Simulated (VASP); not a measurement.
# HfB in VASP: a series of runs, part 2 of 2

VASP 6.6.1.

### Step 4. Single point, PBEsol (strain -0.025 along x and y, -0.025 along z)

Contents of INCAR:

```
PREC = Accurate
ENCUT = 500
EDIFF = 1E-6
ISMEAR = 0
SIGMA = 0.15
LREAL = F
LASPH = T
NELM = 120
ALGO = Normal
ISIF = 2
LWAVE = F
LCHARG = F
GGA = PS
NBANDS = 14
GGA_COMPAT = F
```

Contents of KPOINTS:

```
Automatic mesh
0
Gamma
  18 18 18
```

Contents of POSCAR:

```
HfB
1.0
    0.0000000000      2.2522500000      2.2522500000
    2.2522500000      0.0000000000      2.2522500000
    2.2522500000      2.2522500000      0.0000000000
Hf B
1 1
Direct
    0.5000000000      0.5000000000      0.5000000000
    0.0000000000      0.0000000000      0.0000000000
```

Potentials or basis: VASP PAW PBE potentials, release 64 (Hf_pv, B).

Run with:

```bash
> cat potpaw_PBE.64/Hf_pv/POTCAR potpaw_PBE.64/B/POTCAR > POTCAR
> mpirun -np 1 vasp_std > vasp.out
```

OUTCAR:

```text
PREC = Accurate
   ENCUT = 500
   EDIFF = 1E-6
   ISMEAR = 0
   LREAL = F
   LASPH = T
   NELM = 120
   ISIF = 2
   GGA = PS

 ion  position               nearest neighbor table
   1  0.500  0.500  0.500-   2 2.25   2 2.25   2 2.25   2 2.25   2 2.25   2 2.25
   2  0.000  0.000  0.000-   1 2.25   1 2.25   1 2.25   1 2.25   1 2.25   1 2.25

  LATTYP: Found a face centered cubic cell.
 ALAT       =     4.5045000000

  Lattice vectors:

 A1 = (   0.0000000000,   2.2522500000,   2.2522500000)
 A2 = (   2.2522500000,   0.0000000000,   2.2522500000)
 A3 = (   2.2522500000,   2.2522500000,   0.0000000000)

Analysis of symmetry for initial positions (statically):
=====================================================================
 Subroutine PRICEL returns:
 Original cell was already a primitive cell.

 Routine SETGRP: Setting up the symmetry group for a
 face centered cubic supercell.

 Subroutine GETGRP returns: Found 48 space group operations
 (whereof 48 operations were pure point group operations)
 out of a pool of 48 trial point group operations.

The static configuration has the point symmetry O_h .

Analysis of symmetry for dynamics (positions and initial velocities):
=====================================================================
 Subroutine PRICEL returns:
 Original cell was already a primitive cell.

 Routine SETGRP: Setting up the symmetry group for a
 face centered cubic supercell.

 Subroutine GETGRP returns: Found 48 space group operations
 (whereof 48 operations were pure point group operations)
 out of a pool of 48 trial point group operations.

The dynamic configuration has the point symmetry O_h .

 Subroutine INISYM returns: Found 48 space group operations
 (whereof 48 operations are pure point group operations),
 and found     1 'primitive' translations

----------------------------------------------------------------------------------------

                                     Primitive cell

  volume of cell :      22.8497

[... 118 lines left out ...]
   LRPA    =     F    only Hartree local field effects (RPA)
 non-spin polarized calculation
 Gauss-broadening in eV      SIGMA  =   0.15
  energy-cutoff  :      500.00
  volume of cell :       22.85
 maximum number of plane-waves:       590
   NGX = 11   NGY = 11   NGZ = 11

 number of electron      12.9999999 magnetization

 Free energy of the ion-electron system (eV)
  ---------------------------------------------------
  ext. energy  EPLUGINS =         0.00000000
  ---------------------------------------------------
  free energy    TOTEN  =       -17.80938093 eV

  energy without entropy =      -17.79798053  energy(sigma->0) =      -17.80368073

 E-fermi :   5.4886     XC(G=0): -12.7690

 val. band max:        5.4658910440   @ k =   0.3889   0.1667   0.0000
 cond. band min:       5.4953206273   @ k =   0.2778   0.1667   0.0556
 fundamental gap:      0.0294295833
 Fermi energy:         5.4885729667

 k-point     1 :       0.0000    0.0000    0.0000
  band No.  band energies     occupation
      1     -22.3518      2.00000
      2     -22.3518      2.00000
      3     -22.3518      2.00000
      4      -4.2970      2.00000
      5       7.7148      0.00000
      6       7.7148      0.00000
      7       7.7148      0.00000
      8       9.7247      0.00000
      9       9.7247      0.00000
     10       9.7247      0.00000
     11       9.9847      0.00000
     12       9.9847      0.00000
     13      17.4527      0.00000
     14      19.7372      0.00000
[... 377 lines left out ...]
      1     -22.8315      2.00000
      2     -22.4350      2.00000
      3     -22.3863      2.00000
      4      -2.5424      2.00000
      5       4.5744      2.00000
      6       5.3508      1.80612
      7       5.5361      0.65422
      8       9.2205      0.00000
      9      10.1036      0.00000
     10      11.2046      0.00000
     11      15.0460      0.00000
     12      16.6544      0.00000
     13      20.0472      0.00000
     14      21.1307      0.00000

 [... further k-points ...]

------------------------ aborting loop because EDIFF is reached ----------------------------------------

  FORCE on cell =-STRESS in cart. coord.  units (eV):
  Direction    XX          YY          ZZ          XY          YZ          ZX
  --------------------------------------------------------------------------------------
  -------------------------------------------------------------------------------------
  Total        6.8759810      6.8759810      6.8759810     -0.0000000      0.0000000      0.0000000
  in kB      482.1314566    482.1314566    482.1314566     -0.0000000      0.0000000      0.0000000
  external PRESSURE =     482.1314566 kB  Pullay stress =       0.0000000 kB

 VOLUME and BASIS-vectors are now :
 -----------------------------------------------------------------------------
  energy-cutoff  :      500.00
  volume of cell :       22.85
      direct lattice vectors                 reciprocal lattice vectors
     0.000000000  2.252250000  2.252250000    -0.222000222  0.222000222  0.222000222
     2.252250000  0.000000000  2.252250000     0.222000222 -0.222000222  0.222000222
     2.252250000  2.252250000  0.000000000     0.222000222  0.222000222 -0.222000222

 POSITION                                       TOTAL-FORCE (eV/Angst)
 -----------------------------------------------------------------------------------
      2.25225      2.25225      2.25225         0.000000      0.000000     -0.000000
      0.00000      0.00000      0.00000        -0.000000     -0.000000      0.000000
 -----------------------------------------------------------------------------------
    total drift:                               -0.000000     -0.000000      0.000000

  FREE ENERGIE OF THE ION-ELECTRON SYSTEM (eV)
  ---------------------------------------------------
  free  energy   TOTEN  =       -17.8093809307 eV

  energy  without entropy=      -17.7979805288  energy(sigma->0) =      -17.80368073
```

OSZICAR:

```text
N       E                     dE             d eps       ncg     rms          rms(c)
DAV:   1     0.210256175678E+02    0.21026E+02   -0.68767E+03  5498   0.857E+02
DAV:   2    -0.183938869755E+02   -0.39420E+02   -0.37522E+02  6846   0.193E+02
DAV:   3    -0.192803852102E+02   -0.88650E+00   -0.88298E+00  6780   0.201E+01
DAV:   4    -0.192828912727E+02   -0.25061E-02   -0.25059E-02  6388   0.133E+00
DAV:   5    -0.192829019256E+02   -0.10653E-04   -0.10653E-04  6900   0.775E-02    0.756E+01
DAV:   6    -0.178829460200E+02    0.14000E+01   -0.20930E+00  6768   0.919E+00    0.473E+01
DAV:   7    -0.178621153431E+02    0.20831E-01   -0.11256E+00  7194   0.612E+00    0.743E+00
DAV:   8    -0.178089430505E+02    0.53172E-01   -0.15954E-01  6210   0.255E+00    0.588E-01
DAV:   9    -0.178093844594E+02   -0.44141E-03   -0.56327E-03  6828   0.565E-01    0.194E-01
DAV:  10    -0.178093816855E+02    0.27740E-05   -0.51726E-05  6572   0.457E-02    0.124E-01
DAV:  11    -0.178093812635E+02    0.42201E-06   -0.10490E-05  6678   0.195E-02    0.173E-02
DAV:  12    -0.178093809307E+02    0.33276E-06   -0.60680E-07  4542   0.574E-03
   1 F= -.17809381E+02 E0= -.17803681E+02  d E =-.114004E-01
```

stdout:

```text
POSCAR found type information on POSCAR HfB
 POSCAR found :  2 types and       2 ions
 scaLAPACK will be used
 -----------------------------------------------------------------------------
|                                                                             |
|                                                                             |
|     You enforced a specific xc type in the INCAR file but a different       |
|     I HOPE YOU KNOW WHAT YOU ARE DOING!                                     |
|                                                                             |
 -----------------------------------------------------------------------------

 LDA part: xc-table for (Slater+PW92), standard interpolation
 POSCAR, INCAR and KPOINTS ok, starting setup
 FFT: planning ... GRIDC
 FFT: planning ... GRID_SOFT
 FFT: planning ... GRID
 WAVECAR not read
 entering main loop
```

It used 34 s of CPU time on 1 thread of Intel Xeon 8481C, on a shared host.

What came out:

```yaml
Free_energy: -17.8094 eV
Pressure: 48.2 GPa
Band_gap_on_the_k_mesh: zero (an odd number of electrons rules out a gap without spin polarisation)
```

Caveat: the cell differs from its parent crystal (strain -0.025 along x and y, -0.025 along z); the cell stands under pressure; the PAW data sets were made with another functional, which shifts forces and pressure a little; spin-orbit coupling is left out, which moves the levels of the heavy elements; an odd number of electrons without spin polarisation forces a metal; a magnetic or distorted state may lie lower.

### Step 5. Overview

```tsv
cell	gap on the mesh (eV)	pressure (GPa)
a = 3.268, b = 3.268, c = 3.185 Å, angles 60.8, 60.8, 58.3°, 2 atoms	none	32.9
a = 3.186, b = 3.186, c = 3.103 Å, angles 60.9, 60.9, 58.3°, 2 atoms	none	59.0
a = 3.185 Å, angles 60.0°, 2 atoms	none	48.2
```

Alike in all rows: task single point; level PBEsol; potentials or basis VASP PAW PBE potentials, release 64 (Hf_pv, B); no spin polarisation; k mesh 18 × 18 × 18; cutoff (eV) 500; smearing gaussian 0.15 eV.

Caveats: the PAW data sets were made with another functional, which shifts forces and pressure a little; spin-orbit coupling is left out, which moves the levels of the heavy elements; an odd number of electrons without spin polarisation forces a metal; a magnetic or distorted state may lie lower; the stress differs along the axes, from 15 to 42 GPa (at least some runs); the stress differs along the axes, from 36 to 71 GPa (at least some runs); the cell stands under pressure (at least some runs).

Total energies depend on the potentials used, so only differences within one code and one set of settings carry meaning.

The gap in the log of VASP goes by the Fermi energy; the results here count the filled bands.